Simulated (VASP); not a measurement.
Runs of VASP 6.6.1 on S. The structure is that of space group Im-3m (No. 229), or close to it. The cells are those of the table. This isn't the form of S at room conditions, which is orthorhombic, of S8 rings.

```tsv
task	cell	gap on the mesh (eV)	pressure (GPa)
single point	a = 2.440 Å, angles 109.5°, 1 atom	none	(a)
relaxation of cell and atoms	relaxed to 40 GPa from a = 2.884 Å, angles 109.5°, 1 atom	none	39.9
single point	a = 2.754 Å, angles 109.5°, 1 atom	none	-0.2
relaxation of cell and atoms	relaxed from a = 2.884 Å, angles 109.5°, 1 atom	none	0.1
relaxation of cell and atoms	relaxed to 60 GPa from a = 2.884 Å, angles 109.5°, 1 atom	none	60.0
```

Alike in all rows: level r2SCAN; potentials or basis VASP PAW PBE potentials, release 64 (S); no spin polarisation; k mesh 9 × 9 × 9; cutoff (eV) 550; smearing fermi-dirac 0.05 eV.

Estimate the missing entries.

(a) 59.0.

Caveats: the PAW data sets were made with another functional, which shifts forces and pressure a little; the cell is relaxed towards a set pressure, so the run minimises the enthalpy, not the energy (at least some runs); the cell stands under pressure (at least some runs).

A gap of «none» marks levels without a gap at the run's occupations.

Wall times: r2SCAN single point (2 runs), 8.7 to 9.4 s each; r2SCAN cell relaxation (3 runs), 29 to 65 s each. They ran on one MPI rank of Intel Xeon 6975P-C (Granite Rapids). Launch command: `mpirun -np 1 vasp_std > vasp.out`. The times give a sense of scale, and aren't a controlled comparison. The hosts were shared, so the times are rough.
